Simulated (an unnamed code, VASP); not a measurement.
Mg in VASP and in the unnamed code

Contents of INCAR:

```
SYSTEM = Mg
ALGO     = Normal         ! electronic algorithm
EDIFF    = 1E-6           ! SCF threshold, eV
ENCUT    = 520            ! plane-wave cutoff, eV
GGA      = PE             ! functional
ISIF     = 2              ! what is computed and relaxed
ISMEAR   = 0              ! smearing method
LASPH    = .TRUE.         ! aspherical terms in the spheres
LCHARG   = .FALSE.        ! write CHGCAR
LREAL    = .FALSE.        ! projectors in reciprocal space
LWAVE    = .FALSE.        ! write WAVECAR
NBANDS   = 7              ! bands
NELM     = 100            ! most SCF steps
PREC     = Accurate       ! precision mode
SIGMA    = 0.1            ! smearing width, eV
```

Contents of KPOINTS:

```
k-points
0
G
  8 8 8
  0 0 0
```

POSCAR

```
Mg
1.0
   -1.4350389300      1.7186403000      2.5501216900
    1.4350389300     -1.7186403000      2.5501216900
    1.4350389300      1.7186403000     -2.5501216900
Mg
1
Direct
    0.0000000000      0.5000000000      0.5000000000
```

Input for the unnamed code:

```yaml
crystal:
  lattice:
    - [-1.43503893, 1.7186403, 2.55012169]
    - [1.43503893, -1.7186403, 2.55012169]
    - [1.43503893, 1.7186403, -2.55012169]
  atoms:
    - { symbol: Mg, position: [0.0, 0.5, 0.5] }
basis:
  ecutwfc: 420
kpoints:
  mp_grid: { grid: [8, 8, 8] }
hamiltonian:
  xc: pbe
scf:
  occupations: { method: gaussian, width: 0.1 }
  lower_state_search: "off"
output:
  forces: true
  stress: true
  eigenvalues: true
```

Alike in both runs: task single point; functional PBE; k mesh 8 × 8 × 8; occupations gaussian, width 0.1 eV; no spin polarisation.

|  | VASP | unnamed code |
| --- | --- | --- |
| version | VASP 6.6.1 | unnamed code |
| potentials or method | VASP PAW PBE potentials, release 64 (Mg) | scalar-relativistic, plane waves, PAW |
| plane-wave cutoff (eV) | 520 | 420 |
| valence electrons in the cell | 2 | 10 |

```csv
,VASP,unnamed code,unnamed code less VASP
gap on the k mesh at the Fermi level (eV),none,none,-
pressure (GPa),-1.3,-1.2,+0.10
"traceless stress, the component that is largest in VASP (GPa)",6.77,6.77,-0.004
```

A gap of «none» marks a metal or a gap that the smearing closes. With one functional, cell and mesh, what is left measures potentials, basis and numerics. VASP's potentials hold 2 valence electrons a cell and the unnamed code's 10, so a difference there can come from the potentials and not from the codes.

How long it took:

|  | VASP | unnamed code |
| --- | --- | --- |
| wall time | not given | 1 s |
| run on | 1 core | 1 thread |
| processor | Intel Xeon 8259CL | Arm Neoverse V2 |
| launch command | `mpirun -np 1 vasp_std > vasp.out` | `dft run input.yaml --threads 1 --pin off --max-ram 2560MiB --backend cpu --events-out ev --progress --plain --runs-dir out` |

Each time is that of a single run on a host shared with other jobs, which can slow it. A run may also have computed things that aren't shown. The unnamed code was a development build. These times show the scale of the cost.
